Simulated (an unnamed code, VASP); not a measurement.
# One calculation of ZrB2, two programs

INCAR

```
  PREC = Accurate
  ENCUT = 600
  EDIFF = 1E-7
  ISMEAR = -1
  SIGMA = 0.15
  LREAL = F
  LASPH = T
  NELM = 100
  ALGO = Normal
  ISIF = 3
  LWAVE = F
  LCHARG = F
  GGA = CA
  IBRION = 2
  NSW = 80
  EDIFFG = -0.001
```

The input KPOINTS:

```
Automatic mesh
0
Gamma
  15 15 12
```

Contents of POSCAR:

```
ZrB2
1.0
    3.1335658147      0.0000000000      0.0000000000
   -1.5667829074      2.7137476000      0.0000000000
    0.0000000000      0.0000000000      3.4873131165
Zr B
1 2
Direct
    0.0000000000      0.0000000000      0.0000000000
    0.3333333333      0.6666666667      0.5000000000
    0.6666666667      0.3333333333      0.5000000000
```

Input for the unnamed code:

```yaml
crystal:
  lattice:
    - [3.1335658147, 0.0, 0.0]
    - [-1.5667829074, 2.7137476, 0.0]
    - [0.0, 0.0, 3.4873131165]
  atoms:
    - { symbol: Zr, position: [0.0, 0.0, 0.0] }
    - { symbol: B, position: [0.3333333333, 0.6666666667, 0.5] }
    - { symbol: B, position: [0.6666666667, 0.3333333333, 0.5] }
basis:
  ecutwfc: 600.0
kpoints:
  mp_grid: { grid: [15, 15, 12] }
hamiltonian:
  xc: lda
  pseudopotentials: { kind: paw, paw: { folder: soft_1 } }
scf:
  occupations: { method: fermi_dirac, width: 0.15 }
output:
  forces: true
  stress: true
  eigenvalues: true
  write_density: true
  write_potential: true
  elf: true
  volumetric_format: npy
relax:
  adjacent_minimum: "off"
  f_tol: 0.001
  max_steps: 60
  cell: { stress_tol: 0.01 }
```

Alike in both runs: task relaxation of cell and atoms; functional LDA; k mesh 15 × 15 × 12; occupations fermi-dirac, width 0.15 eV; no spin polarisation.

|  | VASP | unnamed code |
| --- | --- | --- |
| version | VASP 6.6.1 | unnamed code |
| potentials or method | VASP PAW LDA potentials, release 64 (Zr_sv, B) | scalar-relativistic, plane waves, PAW |
| plane-wave cutoff (eV) | 600 | 600 |
| valence electrons in the cell | 18 | 18 |

```csv
,VASP,unnamed code,unnamed code less VASP
"gap on the k mesh at the Fermi level, each at its own relaxed structure (eV)",none,none,-
relaxed volume (Å³/atom),9.91,9.89,-0.017
relaxed length of the cell vector where the two differ most in proportion (Å),3.491,3.489,-0.0024
```

The unnamed code warns that its potentials were made for another functional, while VASP's fit it. LDA's correlation is that of Perdew and Zunger in VASP and of Perdew and Wang (1992) in the unnamed code. A gap of «none» marks a metal or a gap that the smearing closes.

Cost of the runs:

|  | unnamed code | VASP |
| --- | --- | --- |
| wall time | 5.1 s | not given |
| run on | 4 threads | 1 core |
| processor | Intel Xeon 6975P-C (Granite Rapids) | AMD EPYC 7R13 |
| launch command | `dft run input.yaml --threads 4 --pin off --max-ram 10240MiB --backend cpu --events-out ev --progress --plain --runs-dir out` | `mpirun -np 1 vasp_std > vasp.out` |

Each run was timed once on a host shared with other jobs, which can slow it. The unnamed code's time covers its whole relaxation, of 4 steps. The unnamed code was a development build.
